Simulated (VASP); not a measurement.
Here is a VASP 6.6.1 calculation.

INCAR

```
ALGO = Normal ; EDIFF = 1E-7
ENCUT = 520 ; GGA = PE
ISIF = 2 ; ISMEAR = -1
ISPIN = 2 ; LASPH = True
LCHARG = True ; LDAU = True
LDAUJ = 0 0 ; LDAUL = 2 2
LDAUPRINT = 1 ; LDAUTYPE = 2
LDAUU = 3 3 ; LELF = True
LMAXMIX = 4 ; LORBIT = 11
LREAL = False ; LVHAR = True
LWAVE = False ; MAGMOM = 0 2
NBANDS = 23 ; NELM = 150
PREC = Accurate ; SIGMA = 0.08
```

File KPOINTS:

```
k-points
0
Gamma
  12 12 8
```

File POSCAR:

```
TaV
1.0
    1.6067000000     -2.3077750000      0.0000000000
    1.6067000000      2.3077750000      0.0000000000
    0.0000000000      0.0000000000      4.3413610000
Ta V
1 1
Direct
    0.0000000000      0.0000000000      0.0000000000
    0.5000000000      0.5000000000      0.5000000000
```

Potentials or basis: VASP PAW PBE potentials, release 64 (Ta_pv, V_sv).

Run with:

```bash
$ cat potpaw_PBE.64/Ta_pv/POTCAR potpaw_PBE.64/V_sv/POTCAR > POTCAR
$ mpirun -np 1 vasp_std > vasp.out
```

Problem. Predict the net moment.

Solution. 1.40 μB per cell.

Problem. What does it give for the pressure?

Solution. 15.5 GPa.

Stress tensor (GPa, compression positive):
```
15.77  0.00  0.00
 0.00 13.25  0.00
 0.00  0.00 17.61
```

Caveat: the cell stands under pressure; the U is typed as a test and isn't derived for this compound. The state reached can hang on the start; a lower one may exist.

Run time: the PBE+U single point behind this (2 atoms in its input) took 9.6 min on one MPI rank of Intel Xeon 8259CL. The host was shared with other jobs.
